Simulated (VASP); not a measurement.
A run of VASP 6.6.1 is set up as follows.

File INCAR:

```
SYSTEM = Fe
ALGO = Normal
EDIFF = 1E-6
EDIFFG = -0.003
ENCUT = 600
GGA = PS
IBRION = 2
ISIF = 3
ISMEAR = -1
ISPIN = 2
LASPH = .TRUE.
LCHARG = .FALSE.
LMAXMIX = 4
LORBIT = 11
LREAL = .FALSE.
LWAVE = .FALSE.
MAGMOM = 2.5
NELM = 150
NSW = 100
PREC = Accurate
SIGMA = 0.05
```

The input KPOINTS:

```
k-points
0
G
  25 25 25
  0 0 0
```

The input POSCAR:

```
Fe
1.0
   -1.4332500000      1.4332500000      1.4332500000
    1.4332500000     -1.4332500000      1.4332500000
    1.4332500000      1.4332500000     -1.4332500000
Fe
1
Direct
    0.0000000000      0.0000000000      0.0000000000
```

Potentials or basis: VASP PAW PBE potentials, release 64 (Fe).

The run is started by

```bash
$ cat potpaw_PBE.64/Fe/POTCAR > POTCAR
$ mpirun -np 1 vasp_std > vasp.out
```

Question: Predict the net moment.

Answer: 2.11 μB per cell.

Question: Estimate the space group after relaxing (to 0.1 Å).

Answer: Im-3m (No. 229).

Question: Estimate the relaxed volume.

Answer: 10.82 Å³/atom.

Step by step:
```csv
step,energy change (eV),largest force (eV/Å),pressure (GPa),volume (Å³)
1,0.0000,0.0000,-15.01,11.78
2,0.0023,0.0000,21.51,9.99
3,-0.0498,0.0000,-0.31,10.83
4,-0.0498,0.0000,0.05,10.82
5,-0.0498,0.0000,-0.08,10.82
6,-0.0498,0.0000,0.11,10.82
7,-0.0498,0.0000,-0.05,10.82
8,-0.0498,0.0000,0.20,10.82
9,-0.0498,0.0000,-0.16,10.82
10,-0.0498,0.0000,0.08,10.82
11,-0.0498,0.0000,-0.02,10.82
```

Caveat: the PAW data sets were made with another functional, which shifts forces and pressure a little.

Cost: the PBEsol cell relaxation behind this took 3.5 min of wall time on one MPI rank of AMD EPYC 9R45 (Zen 5). The host was shared with other jobs.
